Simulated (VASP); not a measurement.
A run of VASP 6.6.1:

Contents of INCAR:

```
SYSTEM = Al
PREC = Accurate
ENCUT = 500
EDIFF = 1E-6
ISMEAR = 0
SIGMA = 0.1
LREAL = .FALSE.
LASPH = .TRUE.
NELM = 120
ALGO = Normal
ISIF = 2
LWAVE = .FALSE.
LCHARG = .FALSE.
GGA = PS
NBANDS = 8
GGA_COMPAT = .FALSE.
```

File KPOINTS:

```
Automatic mesh
0
G
  8 8 8
  0 0 0
```

The input POSCAR:

```
Al
1.0
   -1.4122003936      1.4122003936      2.1484568852
    1.4122003936     -1.4122003936      2.1484568852
    1.4122003936      1.4122003936     -2.1484568852
Al
1
Direct
    0.0000000000      0.0000000000      0.0000000000
```

Potentials or basis: VASP PAW PBE potentials, release 64 (Al).

Run with:

```sh
$ cat potpaw_PBE.64/Al/POTCAR > POTCAR
$ mpirun -np 1 vasp_std > vasp.out
```

Hardware: 1 thread of Intel Xeon 8481C, with other jobs on the host.

Q: Estimate the wall time of this run.

A: Run time: 6.5 s on 1 thread of Intel Xeon 8481C, with other jobs on the host, peak memory 0.13 GiB. Counts: scf iterations 9, k points 59.
